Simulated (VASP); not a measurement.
## AlGa5N6: single point with PBE

Crystal: AlGa5N6.

```
CELL_PARAMETERS angstrom
3.42244 0.00000 0.00000
0.00000 3.42244 0.00000
0.00000 0.00000 14.52016
ATOMIC_POSITIONS crystal
Al 0.00000 0.00000 0.50000
Ga 0.00000 0.00000 0.83333
Ga 0.50000 0.50000 0.66667
Ga 0.50000 0.50000 0.33333
Ga 0.00000 0.00000 0.16667
Ga 0.50000 0.50000 0.00000
N 0.00000 0.00000 0.66667
N 0.50000 0.50000 0.50000
N 0.00000 0.00000 0.33333
N 0.50000 0.50000 0.16667
N 0.00000 0.00000 0.00000
N 0.50000 0.50000 0.83333
```

- Program: VASP 6.6.1
- Task: single point
- Functional: PBE
- Potentials or basis: VASP PAW PBE potentials, release 64 (Al, Ga_d, N)
- Cutoff: 520 eV
- k mesh: 6 × 6 × 2
- Occupations: gaussian, width 0.1 eV
- Spin: no spin polarisation

```yaml
Pressure: -32.8 GPa
Largest_force: 0.415 eV/Å
Band_gap_on_the_k_mesh: zero (bands 49 and 50 overlap by 1.47 eV)
```

Forces on the atoms (eV/Å):
```
Al   0.000  0.000  0.000
Ga   0.000  0.000 -0.031
Ga   0.000  0.000  0.015
Ga   0.000  0.000 -0.015
Ga   0.000  0.000  0.031
Ga   0.000  0.000  0.000
N    0.000  0.000 -0.415
N    0.000  0.000  0.000
N    0.000  0.000  0.415
N    0.000  0.000 -0.022
N    0.000  0.000  0.000
N    0.000  0.000  0.022
```

Stress tensor (GPa, compression positive):
```
-32.81   0.00   0.00
  0.00 -32.81   0.00
  0.00   0.00 -32.72
```

Levels at points of the mesh, in eV from the Fermi level:
```
           k point  band 45  band 46  band 47  band 48  band 49  band 50  band 51  band 52  band 53  band 54
(0.00, 0.00, 0.00)    -0.65    -0.65    -0.63    -0.63    -0.21    -0.21    -0.21     0.59     1.02     1.91
(0.50, 0.00, 0.00)    -0.22    -0.20    -0.16    -0.15    -0.15     3.57     3.58     3.58     3.59     3.69
(0.50, 0.50, 0.00)    -2.62    -1.80    -1.80    -1.80    -1.80    -1.43    -0.82     1.58     1.59     1.61
(0.00, 0.00, 0.50)    -1.03    -0.83    -0.34    -0.34    -0.32    -0.31    -0.31     0.73     0.83     2.00
(0.50, 0.00, 0.50)    -0.20    -0.18    -0.15    -0.13    -0.12     3.21     3.22     3.82     3.83     3.84
(0.50, 0.50, 0.50)    -2.34    -2.06    -2.06    -2.03    -2.03    -0.06    -0.05    -0.04     0.64     2.53
```

It took 9.5 min on 1 thread of AMD EPYC 9755 128-Core Processor, with other jobs on the host, peak memory 0.33 GiB.

Caveat: the cell stands under tension.
